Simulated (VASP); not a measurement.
Set up this calculation in VASP 6.6.1, as the native input.

| Item | Value |
| --- | --- |
| Task | single point |
| Functional | PBE |
| Potentials or basis | VASP PAW PBE potentials, release 64 (Ac, S) |
| Cutoff | 520 eV |
| k mesh | 8 × 8 × 6 |
| Occupations | gaussian, width 0.05 eV |
| Spin | no spin polarisation |
| Dipole correction | no |
| Further INCAR settings | ALGO = Fast; EDIFF = 1e-06; NBANDS = 25 |

The structure of AcS lies in POSCAR:

```
AcS
1.0
    5.0755795354      0.0000000000      0.0000000000
    0.0000000000      5.0755795354      0.0000000000
    0.0000000000      0.0000000000      6.6716955552
Ac S
2 2
Direct
    0.5000000000      0.0000000000      0.2163509079
    0.0000000000      0.5000000000      0.7836490921
    0.0000000000      0.0000000000      0.0000000000
    0.5000000000      0.5000000000      0.0000000000
```

One way to write it, as run:

INCAR

```
SYSTEM = AcS
PREC     = Accurate       ! precision mode
ENCUT    = 520            ! plane-wave cutoff, eV
EDIFF    = 1E-6           ! SCF threshold, eV
ISMEAR   = 0              ! smearing method
SIGMA    = 0.05           ! smearing width, eV
LREAL    = .False.        ! projectors in reciprocal space
LASPH    = .True.         ! aspherical terms in the spheres
NELM     = 100            ! most SCF steps
ALGO     = Fast           ! electronic algorithm
ISIF     = 2              ! what is computed and relaxed
LWAVE    = .False.        ! write WAVECAR
LCHARG   = .False.        ! write CHGCAR
GGA      = PE             ! functional
NBANDS   = 25             ! bands
```

KPOINTS

```
regular mesh
0
Gamma
  8 8 6
  0 0 0
```

Potentials or basis: VASP PAW PBE potentials, release 64 (Ac, S).

Command:

```sh
$ cat potpaw_PBE.64/Ac/POTCAR potpaw_PBE.64/S/POTCAR > POTCAR
$ mpirun -np 1 vasp_std > vasp.out
```

Results of the run:

```yaml
Pressure: -0.1 GPa
Largest_force: 0.011 eV/Å
Band_gap_on_the_k_mesh: zero (bands 17 and 18 overlap by 0.70 eV)
```

Caveat: spin-orbit coupling is left out, which moves the levels of the heavy elements.

Run time: 21 min on 1 thread of Intel(R) Xeon(R) Platinum 8488C (Sapphire Rapids), on a shared host, peak memory 0.45 GiB.
